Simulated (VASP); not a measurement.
# Ga2Te2Pd (I4/mmm) in VASP: single point with PBE

Aim: the single point of Ga2Te2Pd with PBE.

Everything below comes from runs of VASP 6.6.1. Logs are shortened: lines on timing, memory, paths and dates and some standing lists are left out, and cuts for length are marked.

### 1 The cell of the first run

Symmetry: I4/mmm, No. 139, tetragonal system. The conventional cell has a = 5.531 Å, b = 5.531 Å, c = 7.729 Å, α = 90.00°, β = 90.00°, γ = 90.00°. Ga (site symmetry 4mm) has 1 Ga at 2.50 Å and 1 Pd at 2.61 Å and 4 Te at 2.85 Å within 3.3 Å. Te (site symmetry -4m2) has 4 Ga at 2.85 Å and 4 Pd at 3.37 Å and 6 Te at 3.86 to 3.91 Å within 4.0 Å. Within 3.4 Å of Pd (site symmetry 4/mmm) lie 2 Ga at 2.61 Å and 8 Te at 3.37 Å.

The cell was generated, and may not be a known phase.

### 2 Single point, PBE

Input file INCAR:

```
  ALGO = Normal
  EDIFF = 1E-6
  ENCUT = 500
  GGA = PE
  GGA_COMPAT = False
  ISIF = 2
  ISMEAR = 0
  LASPH = True
  LCHARG = False
  LREAL = False
  LWAVE = False
  NBANDS = 32
  NELM = 120
  PREC = Accurate
  SIGMA = 0.2
```

Input file KPOINTS:

```
k-points
0
Gamma
  4 4 4
```

Input file POSCAR:

```
Ga2Te2Pd
1.0
   -2.7653117680      2.7653117680      3.8642638021
    2.7653117680     -2.7653117680      3.8642638021
    2.7653117680      2.7653117680     -3.8642638021
Ga Te Pd
2 2 1
Direct
    0.8380177874      0.8380177874      0.0000000000
    0.1619822126      0.1619822126      0.0000000000
    0.7500000000      0.2500000000      0.5000000000
    0.2500000000      0.7500000000      0.5000000000
    0.5000000000      0.5000000000      0.0000000000
```

Potentials or basis: VASP PAW PBE potentials, release 64 (Ga_d, Te, Pd).

Run with:

```sh
$ cat potpaw_PBE.64/Ga_d/POTCAR potpaw_PBE.64/Te/POTCAR potpaw_PBE.64/Pd/POTCAR > POTCAR
$ mpirun -np 1 vasp_std > vasp.out
```

OUTCAR:

```text
EDIFF = 1E-6
   ENCUT = 500
   GGA = PE
   ISIF = 2
   ISMEAR = 0
   LASPH = True
   LREAL = False
   NELM = 120
   PREC = Accurate

 ion  position               nearest neighbor table
   1  0.838  0.838  0.000-   2 2.50   5 2.61   4 2.85   3 2.85   3 2.85   4 2.85
   2  0.162  0.162  0.000-   1 2.50   5 2.61   3 2.85   4 2.85   3 2.85   4 2.85
   3  0.750  0.250  0.500-   1 2.85   2 2.85   1 2.85   2 2.85   5 3.37   5 3.37   5 3.37   5 3.37

   4  0.250  0.750  0.500-   1 2.85   2 2.85   1 2.85   2 2.85   5 3.37   5 3.37   5 3.37   5 3.37

   5  0.500  0.500  0.000-   1 2.61   2 2.61   4 3.37   3 3.37   3 3.37   4 3.37   3 3.37   4 3.37
                             4 3.37   3 3.37

  LATTYP: Found a body centered tetragonal cell.
 ALAT       =     5.5306235360
 C/A-ratio  =     1.3974061973

  Lattice vectors:

 A1 = (  -2.7653117680,   2.7653117680,   3.8642638021)
 A2 = (   2.7653117680,  -2.7653117680,   3.8642638021)
 A3 = (   2.7653117680,   2.7653117680,  -3.8642638021)

Analysis of symmetry for initial positions (statically):
=====================================================================
 Subroutine PRICEL returns:
 Original cell was already a primitive cell.

 Routine SETGRP: Setting up the symmetry group for a
 body centered tetragonal supercell.

 Subroutine GETGRP returns: Found 16 space group operations
 (whereof 16 operations were pure point group operations)
 out of a pool of 16 trial point group operations.

The static configuration has the point symmetry D_4h.

Analysis of symmetry for dynamics (positions and initial velocities):
=====================================================================
 Subroutine PRICEL returns:
 Original cell was already a primitive cell.

 Routine SETGRP: Setting up the symmetry group for a
 body centered tetragonal supercell.

 Subroutine GETGRP returns: Found 16 space group operations
 (whereof 16 operations were pure point group operations)
 out of a pool of 16 trial point group operations.

The dynamic configuration has the point symmetry D_4h.

 Subroutine INISYM returns: Found 16 space group operations
 (whereof 16 operations are pure point group operations),
 and found     1 'primitive' translations

----------------------------------------------------------------------------------------

                                     Primitive cell

  volume of cell :     118.1993

  direct lattice vectors                    reciprocal lattice vectors
    -2.765311768  2.765311768  3.864263802     0.000000000  0.180811439  0.129390752
     2.765311768 -2.765311768  3.864263802     0.180811439  0.000000000  0.129390752
     2.765311768  2.765311768 -3.864263802     0.180811439  0.180811439  0.000000000

  length of vectors
     5.497857135  5.497857135  5.497857135     0.222339253  0.222339253  0.255705989

  position of ions in fractional coordinates (direct lattice)
     0.838017787  0.838017787  0.000000000
     0.161982213  0.161982213  0.000000000
     0.750000000  0.250000000  0.500000000
     0.250000000  0.750000000  0.500000000
     0.500000000  0.500000000  0.000000000

  ion indices of the primitive-cell ions
   primitive index   ion index
                 1           1
                 2           2
                 3           3
                 4           4
                 5           5

----------------------------------------------------------------------------------------

 KPOINTS: k-points

Automatic generation of k-mesh.
 Grid dimensions read from file:
 generate k-points for:    4    4    4

 Generating k-lattice:

  Cartesian coordinates                     Fractional coordinates (reciprocal lattice)
     0.000000000  0.045202860  0.032347688     0.250000000  0.000000000 -0.000000000
     0.045202860  0.000000000  0.032347688     0.000000000  0.250000000 -0.000000000
     0.045202860  0.045202860  0.000000000     0.000000000  0.000000000  0.250000000

  Length of vectors
     0.055584813  0.055584813  0.063926497

  Shift w.r.t. Gamma in fractional coordinates (k-lattice)
     0.000000000  0.000000000  0.000000000

 Subroutine IBZKPT returns following result:
 ===========================================

 Found     13 irreducible k-points:

 Following reciprocal coordinates:
            Coordinates               Weight
  0.000000  0.000000  0.000000      1.000000
  0.250000 -0.000000  0.000000      8.000000
  0.500000 -0.000000  0.000000      4.000000
  0.250000  0.250000  0.000000      8.000000
  0.500000  0.250000 -0.000000     16.000000
 -0.250000  0.250000  0.000000      4.000000
  0.500000  0.500000  0.000000      2.000000
  0.250000  0.250000  0.250000      2.000000
 -0.250000  0.250000  0.250000      4.000000
  0.500000  0.500000  0.250000      4.000000
 -0.250000  0.500000  0.250000      8.000000
 -0.250000 -0.250000  0.250000      2.000000
  0.500000  0.500000  0.500000      1.000000
   k-points           NKPTS =     13   k-points in BZ     NKDIM =     13   number of bands    NBANDS=     32
   number of dos      NEDOS =    301   number of ions     NIONS =      5
   total plane-waves  NPLWV =  64000
   dimension x,y,z NGX =    40 NGY =   40 NGZ =   40
   dimension x,y,z NGXF=    80 NGYF=   80 NGZF=   80
   ions per type =               2   2   1
   NGX,Y,Z   is equivalent  to a cutoff of  12.10, 12.10, 12.10 a.u.
   NGXF,Y,Z  is equivalent  to a cutoff of  24.19, 24.19, 24.19 a.u.
 SYSTEM =  unknown system
   PREC   = accura    normal or accurate (medium, high low for compatibility)
   ISTART =      0    job   : 0-new  1-cont  2-samecut
   ICHARG =      2    charge: 1-file 2-atom 10-const
   ISPIN  =      1    spin polarized calculation?
   LNONCOLLINEAR =      F non collinear calculations
   LSORBIT =      F    spin-orbit coupling
   LASPH  =      T    aspherical Exc in radial PAW
   ENCUT  =  500.0 eV  36.75 Ry    6.06 a.u.  10.02 10.02 10.02*2*pi/ulx,y,z
   NELM   =    120;   NELMIN=  2; NELMDL= -5     # of ELM steps
   EDIFF  = 0.1E-05   stopping-criterion for ELM
   LREAL  =      F    real-space projection
   EDIFFG = 0.1E-04   stopping-criterion for IOM
   NSW    =      0    number of steps for IOM
   IBRION =     -1    ionic relax: 0-MD 1-quasi-New 2-CG
   NFREE  =      0    steps in history (QN), initial steepest desc. (CG)
   ISIF   =      2    stress and relaxation
   ISYM   =      2    0-nonsym 1-usesym 2-fastsym
   POTIM  = 0.5000    time-step for ionic-motion
   TEBEG  =    0.0;   TEEND  =   0.0 temperature during run
   PSTRESS=    0.0 pullay stress
   NELECT =      48.0000    total number of electrons
   NUPDOWN=      -1.0000    fix difference up-down
   EMIN   =  10.00;   EMAX   =-10.00  energy-range for DOS
   EFERMI =   0.00;   METHOD = LEGACY
   ISMEAR =     0;   SIGMA  =   0.20  broadening in eV -4-tet -1-fermi 0-gaus
   EFERMI_NEDOS =   21; number of points for ismear=-14 and -15
   IALGO  =     38    algorithm
   IMIX   =      4    mixing-type and parameters
     AMIX     =   0.40;   BMIX     =  1.00
     AMIX_MAG =   1.60;   BMIX_MAG =  1.00
  volume/ion in A,a.u.               =      23.64       159.53
  Fermi-wavevector in a.u.,A,eV,Ry     =   1.212319  2.290951 19.996720  1.469717
  Thomas-Fermi vector in A             =   2.347807
   LORBIT       =      0    0 simple, 1 ext, 2 COOP (PROOUT), +10 PAW based schemes
   GGA     = PE    functional components
   LHFCALC =     F    Hartree Fock is set to
   AEXX    =    0.0000 exact exchange contribution
   IVDW    =     0    specifies the selected vdW correction
   LEPSILON=     F    determine dielectric tensor
   LRPA    =     F    only Hartree local field effects (RPA)
 non-spin polarized calculation
 Gauss-broadening in eV      SIGMA  =   0.20
  energy-cutoff  :      500.00
  volume of cell :      118.20
 maximum number of plane-waves:      3024
   NGX = 21   NGY = 21   NGZ = 21

 number of electron      48.0000023 magnetization

 Free energy of the ion-electron system (eV)
  ---------------------------------------------------
  ext. energy  EPLUGINS =         0.00000000
  ---------------------------------------------------
  free energy    TOTEN  =       -17.37813755 eV

  energy without entropy =      -17.33153550  energy(sigma->0) =      -17.35483653

 E-fermi :   6.1483     XC(G=0): -10.3179

 val. band max:        6.1479875187   @ k =  -0.2500   0.5000   0.2500
 cond. band min:       6.1671688369   @ k =   0.2500   0.2500   0.0000
 fundamental gap:      0.0191813182
 Fermi energy:         6.1483152756

 k-point     1 :       0.0000    0.0000    0.0000
  band No.  band energies     occupation
      1      -8.7618      2.00000
      2      -8.6529      2.00000
      3      -8.6048      2.00000
      4      -8.6048      2.00000
      5      -8.5991      2.00000
      6      -8.5801      2.00000
[... 24 lines left out ...]
     31      13.6052      0.00000
     32      13.7811      0.00000

 k-point     2 :       0.2500   -0.0000    0.0000
  band No.  band energies     occupation
      1      -8.7512      2.00000
      2      -8.6447      2.00000
      3      -8.6107      2.00000
      4      -8.6070      2.00000
      5      -8.5961      2.00000
      6      -8.5756      2.00000
[... 24 lines left out ...]
     31      11.5972      0.00000
     32      12.3595      0.00000

 k-point     3 :       0.5000   -0.0000    0.0000
  band No.  band energies     occupation
      1      -8.7401      2.00000
      2      -8.6315      2.00000
      3      -8.6193      2.00000
      4      -8.6085      2.00000
      5      -8.5957      2.00000
      6      -8.5711      2.00000
[... 24 lines left out ...]
     31      11.0236      0.00000
     32      13.9229      0.00000

 k-point     4 :       0.2500    0.2500    0.0000
  band No.  band energies     occupation
      1      -8.7398      2.00000
      2      -8.6441      2.00000
      3      -8.6099      2.00000
      4      -8.6089      2.00000
      5      -8.5892      2.00000
      6      -8.5721      2.00000
[... 269 lines left out ...]
     31      12.0571      0.00000
     32      12.5772      0.00000

 k-point    12 :      -0.2500   -0.2500    0.2500
  band No.  band energies     occupation
      1      -8.7437      2.00000
      2      -8.6741      2.00000
      3      -8.6077      2.00000
      4      -8.6076      2.00000
      5      -8.5840      2.00000
      6      -8.5732      2.00000
[... 24 lines left out ...]
     31      12.8040      0.00000
     32      12.8040      0.00000

 k-point    13 :       0.5000    0.5000    0.5000
  band No.  band energies     occupation
      1      -8.7489      2.00000
      2      -8.6906      2.00000
      3      -8.6071      2.00000
      4      -8.6071      2.00000
      5      -8.5738      2.00000
      6      -8.5580      2.00000
[... 24 lines left out ...]
     31      12.7930      0.00000
     32      12.7930      0.00000

------------------------ aborting loop because EDIFF is reached ----------------------------------------

  FORCE on cell =-STRESS in cart. coord.  units (eV):
  Direction    XX          YY          ZZ          XY          YZ          ZX
  --------------------------------------------------------------------------------------
  -------------------------------------------------------------------------------------
  Total       -0.0242434     -0.0242434     -0.0105705      0.0000000      0.0000000      0.0000000
  in kB       -0.3286163     -0.3286163     -0.1432814      0.0000000      0.0000000      0.0000000
  external PRESSURE =      -0.2668380 kB  Pullay stress =       0.0000000 kB

 VOLUME and BASIS-vectors are now :
 -----------------------------------------------------------------------------
  energy-cutoff  :      500.00
  volume of cell :      118.20
      direct lattice vectors                 reciprocal lattice vectors
    -2.765311768  2.765311768  3.864263802     0.000000000  0.180811439  0.129390752
     2.765311768 -2.765311768  3.864263802     0.180811439  0.000000000  0.129390752
     2.765311768  2.765311768 -3.864263802     0.180811439  0.180811439  0.000000000

 POSITION                                       TOTAL-FORCE (eV/Angst)
 -----------------------------------------------------------------------------------
      0.00000      0.00000      6.47664        -0.000000     -0.000000      0.024295
      0.00000      0.00000      1.25188         0.000000      0.000000     -0.024295
      0.00000      2.76531      1.93213         0.000000      0.000000     -0.000000
      2.76531      0.00000      1.93213         0.000000      0.000000     -0.000000
      0.00000      0.00000      3.86426         0.000000      0.000000     -0.000000
 -----------------------------------------------------------------------------------
    total drift:                               -0.000000      0.000000     -0.000000

  FREE ENERGIE OF THE ION-ELECTRON SYSTEM (eV)
  ---------------------------------------------------
  free  energy   TOTEN  =       -17.3781375509 eV

  energy  without entropy=      -17.3315355033  energy(sigma->0) =      -17.35483653
```

Wall time 55 s (1 thread of Intel Xeon 8481C, shared host); peak memory 0.27 GiB.

Results:

| Property | Result |
| --- | --- |
| Free energy | -17.3781 eV |
| Pressure | 0.0 GPa |
| Largest force | 0.024 eV/Å |
| Band gap on the k mesh | zero (bands 24 and 25 overlap by 0.77 eV) |

Forces on the atoms (eV/Å):
```
Ga   0.000  0.000  0.024
Ga   0.000  0.000 -0.024
Te   0.000  0.000  0.000
Te   0.000  0.000  0.000
Pd   0.000  0.000  0.000
```

Caveat: spin-orbit coupling is left out, which moves the levels of the heavy elements.
